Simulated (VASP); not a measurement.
# Na (Fm-3m) in VASP: notebook, part 2 of 2

VASP 6.6.1. Earlier steps stand in the parts before.

## (4) Relaxation of cell and atoms, PBEsol, target pressure 1e-06 GPa, at which the enthalpy is minimised

This run uses another cell than the first one, of 13.71 Å³/atom.

INCAR

```
ALGO = Normal
EDIFF = 1E-7
EDIFFG = -0.004
ENCUT = 500
GGA = PS
GGA_COMPAT = False
IBRION = 2
ISIF = 3
ISMEAR = 0
LASPH = True
LCHARG = False
LREAL = False
LWAVE = False
NELM = 120
NELMIN = 4
NSW = 70
PREC = Accurate
PSTRESS = 9.999999999999999e-06
SIGMA = 0.1
```

KPOINTS

```
k-points
0
Gamma
  22 22 22
```

POSCAR

```
Na
1.0
    0.0000000000      1.8994374925      1.8994374925
    1.8994374925      0.0000000000      1.8994374925
    1.8994374925      1.8994374925      0.0000000000
Na
1
Direct
    0.0000000000      0.0000000000      0.0000000000
```

Potentials or basis: VASP PAW PBE potentials, release 64 (Na_pv).

On the command line:

```sh
$ cat potpaw_PBE.64/Na_pv/POTCAR > POTCAR
$ mpirun -np 1 vasp_std > vasp.out
```

OUTCAR:

```text
EDIFF = 1E-7
   EDIFFG = -0.004
   ENCUT = 500
   GGA = PS
   IBRION = 2
   ISIF = 3
   ISMEAR = 0
   LASPH = True
   LREAL = False
   NELM = 120
   NELMIN = 4
   NSW = 70
   PREC = Accurate
   PSTRESS = 9.999999999999999e-06

 ion  position               nearest neighbor table
   1  0.000  0.000  0.000-

  LATTYP: Found a face centered cubic cell.
 ALAT       =     3.7988749850

  Lattice vectors:

 A1 = (   0.0000000000,   1.8994374925,   1.8994374925)
 A2 = (   1.8994374925,   0.0000000000,   1.8994374925)
 A3 = (   1.8994374925,   1.8994374925,   0.0000000000)

Analysis of symmetry for initial positions (statically):
=====================================================================
 Subroutine PRICEL returns:
 Original cell was already a primitive cell.

 Routine SETGRP: Setting up the symmetry group for a
 face centered cubic supercell.

 Subroutine GETGRP returns: Found 48 space group operations
 (whereof 48 operations were pure point group operations)
 out of a pool of 48 trial point group operations.

The static configuration has the point symmetry O_h .

Analysis of symmetry for dynamics (positions and initial velocities):
=====================================================================
[... 136 lines left out ...]
   IVDW    =     0    specifies the selected vdW correction
   LEPSILON=     F    determine dielectric tensor
   LRPA    =     F    only Hartree local field effects (RPA)
 conjugate gradient relaxation of ions
 non-spin polarized calculation
 Gauss-broadening in eV      SIGMA  =   0.10
  energy-cutoff  :      500.00
  volume of cell :       13.71
 maximum number of plane-waves:       360
   NGX =  9   NGY =  9   NGZ =  9

--------------------------------------- Ionic step        1  -------------------------------------------

 number of electron       6.9999993 magnetization

 Free energy of the ion-electron system (eV)
  ---------------------------------------------------
  ext. energy  EPLUGINS =         0.00000000
  ---------------------------------------------------
  free energy    TOTEN  =         0.12557276 eV

  energy without entropy =        0.12761200  energy(sigma->0) =        0.12659238

 E-fermi :   5.5887     XC(G=0):  -9.9098

 val. band max:        5.5830747793   @ k =   0.5000   0.1818   0.0455
 cond. band min:       5.6294026906   @ k =   0.4545   0.3636   0.0455
 fundamental gap:      0.0463279113
 Fermi energy:         5.5886732270

 k-point     1 :       0.0000    0.0000    0.0000
  band No.  band energies     occupation
      1     -19.6812      2.00000
      2     -19.6812      2.00000
      3     -19.6812      2.00000
      4      -0.6235      2.00000
      5      23.8170      0.00000
      6      23.8170      0.00000
      7      23.8170      0.00000
[... 414 lines left out ...]
--------------------------------------- Ionic step        6  -------------------------------------------

 number of electron       7.0000024 magnetization

 Free energy of the ion-electron system (eV)
  ---------------------------------------------------
  ext. energy  EPLUGINS =         0.00000000
  ---------------------------------------------------
  free energy    TOTEN  =        -1.36876154 eV

  energy without entropy =       -1.36598253  energy(sigma->0) =       -1.36737204

 E-fermi :   0.5760     XC(G=0):  -6.7323

 val. band max:        0.5757909868   @ k =   0.5000   0.3182   0.0909
 cond. band min:       0.6012460638   @ k =   0.5000   0.1364   0.0455
 fundamental gap:      0.0254550770
 Fermi energy:         0.5760130300

 k-point     1 :       0.0000    0.0000    0.0000
  band No.  band energies     occupation
      1     -24.1548      2.00000
      2     -24.1548      2.00000
      3     -24.1548      2.00000
      4      -2.9041      2.00000
      5      12.1889      0.00000
      6      12.1889      0.00000
      7      12.1889      0.00000
[... 262 lines left out ...]
  energy  without entropy=       -1.3659825290  energy(sigma->0) =       -1.36737204

  enthalpy is  TOTEN    =        -1.3687613319 eV   P V=        0.0000002122

 reached required accuracy - stopping structural energy minimisation
```

OSZICAR:

```text
N       E                     dE             d eps       ncg     rms          rms(c)
DAV:   1     0.170600737529E+02    0.17060E+02   -0.43647E+03  4599   0.113E+03
DAV:   2     0.244620347856E+00   -0.16815E+02   -0.16800E+02  5362   0.131E+02
DAV:   3     0.105711174825E+00   -0.13891E+00   -0.13891E+00  5278   0.165E+01
[... 56 lines left out ...]
DAV:   3    -0.136941731441E+01    0.10042E-01   -0.18764E-02  4592   0.269E+00    0.638E-02
DAV:   4    -0.136876619180E+01    0.65112E-03   -0.74477E-04  4641   0.612E-01    0.652E-03
DAV:   5    -0.136876332678E+01    0.28650E-05   -0.23693E-06  5488   0.213E-02    0.247E-03
DAV:   6    -0.136876155657E+01    0.17702E-05   -0.26985E-06  4655   0.379E-02    0.251E-04
DAV:   7    -0.136876154416E+01    0.12409E-07   -0.16652E-08  2338   0.238E-03
   6 F= -.13687613E+01 E0= -.13673718E+01  d E =-.149433E+01
```

CONTCAR:

```text
Na
   1.00000000000000
     0.0000000000000000    2.5714180944551939    2.5714180944551939
     2.5714180944551939   -0.0000000000000000    2.5714180944551939
     2.5714180944551939    2.5714180944551939    0.0000000000000000
  Na
     1
Direct
     0.0000000000000000    1.0000000000000000    0.0000000000000000

  0.00000000E+00  0.00000000E+00  0.00000000E+00
```

Wall time 92 s (1 thread of Intel Xeon 8481C, shared host); peak memory 0.14 GiB.

What came out:

- Free energy: -1.3688 eV
- Relaxed volume: 34.01 Å³/atom
- Relaxed cell: a = 3.637 Å, b = 3.637 Å, c = 3.637 Å, α = 60.00°, β = 60.00°, γ = 60.00°
- Space group after relaxing (to 0.1 Å): Fm-3m (No. 225)
- Energy change on relaxing (the run minimises the enthalpy): -1494.3 meV/atom
- Ionic steps: 6
- Pressure after relaxing: 0.0 GPa
- Band gap on the k mesh: zero (an odd number of electrons rules out a gap without spin polarisation)

Step by step:
```tsv
step	energy change (eV)	largest force (eV/Å)	pressure (GPa)	volume (Å³)
1	0.0000	0.0000	48.14	13.71
2	-1.2932	0.0000	7.36	23.60
3	-1.4355	0.0000	3.32	28.06
4	-1.4588	0.0000	-2.56	38.57
5	-1.4923	0.0000	0.58	32.89
6	-1.4943	0.0000	0.01	34.01
```

Final structure:
```
Na
1.0
     0.00000    2.57142    2.57142
     2.57142    0.00000    2.57142
     2.57142    2.57142    0.00000
Na
1
Direct
  0.00000 0.00000 0.00000
```

Levels at points of the mesh, in eV from the Fermi level:
```tsv
k point	band 2	band 3	band 4	band 5	band 6	band 7
(0.00, 0.00, 0.00)	-24.73	-24.73	-3.48	11.61	11.61	11.61
(0.50, 0.00, 0.00)	-24.74	-24.74	0.54	1.04	10.59	10.59
(0.50, 0.50, 0.00)	-24.75	-24.75	1.84	2.42	6.50	7.56
```

Caveat: the cell is relaxed towards a set pressure, so the run minimises the enthalpy, not the energy; the volume moved by over 15 % at a fixed basis, so the end points are rough; the PAW data sets were made with another functional, which shifts forces and pressure a little.

## (5) Relaxation of cell and atoms, PBEsol, target pressure 300 GPa, at which the enthalpy is minimised

INCAR

```
PREC     = Accurate       # precision mode
ENCUT    = 500            # plane-wave cutoff, eV
EDIFF    = 1E-7           # SCF threshold, eV
ISMEAR   = 0              # smearing method
SIGMA    = 0.1            # smearing width, eV
LREAL    = F              # projectors in reciprocal space
LASPH    = T              # aspherical terms in the spheres
NELM     = 120            # most SCF steps
ALGO     = Normal         # electronic algorithm
ISIF     = 3              # what is computed and relaxed
LWAVE    = F              # write WAVECAR
LCHARG   = F              # write CHGCAR
GGA      = PS             # functional
IBRION   = 2              # ionic algorithm
NSW      = 70             # ionic steps
EDIFFG   = -0.004         # ionic threshold
PSTRESS  = 3000.0       
GGA_COMPAT= F            
NELMIN   = 4
```

KPOINTS

```
regular mesh
0
Gamma
  22 22 22
```

POSCAR

```
Na
1.0
    0.0000000000      1.6038232782      1.6038232782
    1.6038232782      0.0000000000      1.6038232782
    1.6038232782      1.6038232782      0.0000000000
Na
1
Direct
    0.0000000000      0.0000000000      0.0000000000
```

Potentials or basis: VASP PAW PBE potentials, release 64 (Na_pv).

On the command line:

```sh
$ cat potpaw_PBE.64/Na_pv/POTCAR > POTCAR
$ mpirun -np 1 vasp_std > vasp.out
```

OUTCAR:

```text
PREC = Accurate
   ENCUT = 500
   EDIFF = 1E-7
   ISMEAR = 0
   LREAL = F
   LASPH = T
   NELM = 120
   ISIF = 3
   GGA = PS
   IBRION = 2
   NSW = 70
   EDIFFG = -0.004
   PSTRESS = 3000.0
   NELMIN = 4

 ion  position               nearest neighbor table
   1  0.000  0.000  0.000-

  LATTYP: Found a face centered cubic cell.
 ALAT       =     3.2076465564

  Lattice vectors:

 A1 = (   0.0000000000,   1.6038232782,   1.6038232782)
 A2 = (   1.6038232782,   0.0000000000,   1.6038232782)
 A3 = (   1.6038232782,   1.6038232782,   0.0000000000)

Analysis of symmetry for initial positions (statically):
=====================================================================
 Subroutine PRICEL returns:
 Original cell was already a primitive cell.

 Routine SETGRP: Setting up the symmetry group for a
 face centered cubic supercell.

 Subroutine GETGRP returns: Found 48 space group operations
 (whereof 48 operations were pure point group operations)
 out of a pool of 48 trial point group operations.

The static configuration has the point symmetry O_h .

[... 167 lines left out ...]
  -------------------------------------------------------------------------------------
  Total       10.3378202     10.3378202     10.3378202      0.0000000      0.0000000      0.0000000
  in kB     2007.4282079   2007.4282079   2007.4282079      0.0000000      0.0000000      0.0000000
  external PRESSURE =    -992.5717921 kB  Pullay stress =    3000.0000000 kB
[... 135 lines left out ...]
--------------------------------------- Ionic step        5  -------------------------------------------

 number of electron       6.9999995 magnetization

 Free energy of the ion-electron system (eV)
  ---------------------------------------------------
  ext. energy  EPLUGINS =         0.00000000
  ---------------------------------------------------
  free energy    TOTEN  =         5.36515353 eV

  energy without entropy =        5.36643800  energy(sigma->0) =        5.36579576

 E-fermi :  14.3050     XC(G=0): -13.2843

 val. band max:       14.3021161832   @ k =  -0.3182   0.2273   0.0000
 cond. band min:      14.3331595356   @ k =  -0.2273   0.3182   0.0909
 fundamental gap:      0.0310433523
 Fermi energy:        14.3050333296

 k-point     1 :       0.0000    0.0000    0.0000
  band No.  band energies     occupation
      1     -14.0561      2.00000
      2     -14.0561      2.00000
      3     -14.0561      2.00000
      4       5.5564      2.00000
      5      37.5854      0.00000
      6      37.5854      0.00000
      7      37.5854      0.00000
[... 221 lines left out ...]
 k-point    24 :      -0.4545    0.0455    0.0000
  band No.  band energies     occupation
      1     -17.4915      2.00000
      2     -14.4389      2.00000
      3     -14.3840      2.00000
      4      15.1104      0.00000
      5      17.1560      0.00000
      6      33.4947      0.00000
      7      34.8385      0.00000

 [... further k-points ...]

------------------------ aborting loop because EDIFF is reached ----------------------------------------

  FORCE on cell =-STRESS in cart. coord.  units (eV):
  Direction    XX          YY          ZZ          XY          YZ          ZX
  --------------------------------------------------------------------------------------
  -------------------------------------------------------------------------------------
  Total       13.2936324     13.2936324     13.2936324      0.0000000      0.0000000     -0.0000000
  in kB     3000.2159525   3000.2159525   3000.2159525      0.0000000      0.0000000     -0.0000000
  external PRESSURE =       0.2159525 kB  Pullay stress =    3000.0000000 kB
[... 20 lines left out ...]
  energy  without entropy=        5.3664379953  energy(sigma->0) =        5.36579576

  enthalpy is  TOTEN    =        18.6578290468 eV   P V=       13.2926755144

 reached required accuracy - stopping structural energy minimisation
```

CONTCAR:

```text
Na
   1.00000000000000
     0.0000000000000000    1.5254240121497857    1.5254240121497855
     1.5254240121497857    0.0000000000000000    1.5254240121497855
     1.5254240121497857    1.5254240121497857    0.0000000000000000
  Na
     1
Direct
     0.0000000000000000    0.0000000000000000    0.0000000000000000

  0.00000000E+00  0.00000000E+00  0.00000000E+00
```

Run time: 88 s. Hardware: 1 thread of Intel Xeon 8481C, shared host; peak memory 0.13 GiB.

What came out:

```yaml
Free_energy: 5.3652 eV
Relaxed_volume: 7.10 Å³/atom
Relaxed_cell: a = 2.157 Å, b = 2.157 Å, c = 2.157 Å, α = 60.00°, β = 60.00°, γ = 60.00°
Space_group_after_relaxing_to_0.1_Å: Fm-3m (No. 225)
Energy_change_on_relaxing_the_run_minimises_the_enthalpy: +1768.8 meV/atom
Ionic_steps: 5
Pressure_after_relaxing: 300.0 GPa
Band_gap_on_the_k_mesh: zero (an odd number of electrons rules out a gap without spin polarisation)
```

Step by step:
```csv
step,energy change (eV),largest force (eV/Å),pressure (GPa),volume (Å³)
1,0.0000,0.0000,200.74,8.25
2,18.2511,0.0000,1695.62,3.53
3,1.2358,0.0000,268.85,7.40
4,1.6110,0.0000,290.68,7.18
5,1.7688,0.0000,300.02,7.10
```

Final structure:
```xyz
1
Lattice="0.0000 1.5254 1.5254 1.5254 0.0000 1.5254 1.5254 1.5254 0.0000" Properties=species:S:1:pos:R:3 pbc="T T T"
Na    0.0000    0.0000    0.0000
```

Caveat: the cell is relaxed towards a set pressure, so the run minimises the enthalpy, not the energy; the PAW data sets were made with another functional, which shifts forces and pressure a little.

## (6) The runs side by side

```tsv
task	cell	gap on the mesh (eV)	pressure (GPa)
relaxation of cell and atoms	relaxed to 200 GPa from a = 2.268 Å, angles 60.0°, 1 atom	none	200.0
single point	a = 3.720 Å, angles 60.0°, 1 atom	none	-0.1
relaxation of cell and atoms	relaxed to 1e-06 GPa from a = 2.686 Å, angles 60.0°, 1 atom	none	0.0
relaxation of cell and atoms	relaxed to 300 GPa from a = 2.268 Å, angles 60.0°, 1 atom	none	300.0
```

Alike in all rows: level PBEsol; potentials or basis VASP PAW PBE potentials, release 64 (Na_pv); no spin polarisation; k mesh 22 × 22 × 22; cutoff (eV) 500; smearing gaussian 0.1 eV.

Caveats: the PAW data sets were made with another functional, which shifts forces and pressure a little; the cell is relaxed towards a set pressure, so the run minimises the enthalpy, not the energy (at least some runs); the volume moved by over 15 % at a fixed basis, so the end points are rough (at least some runs).

Total energies depend on the potentials used, so only differences within one code and one set of settings carry meaning.

The gap in the log of VASP goes by the Fermi energy; the results here count the filled bands.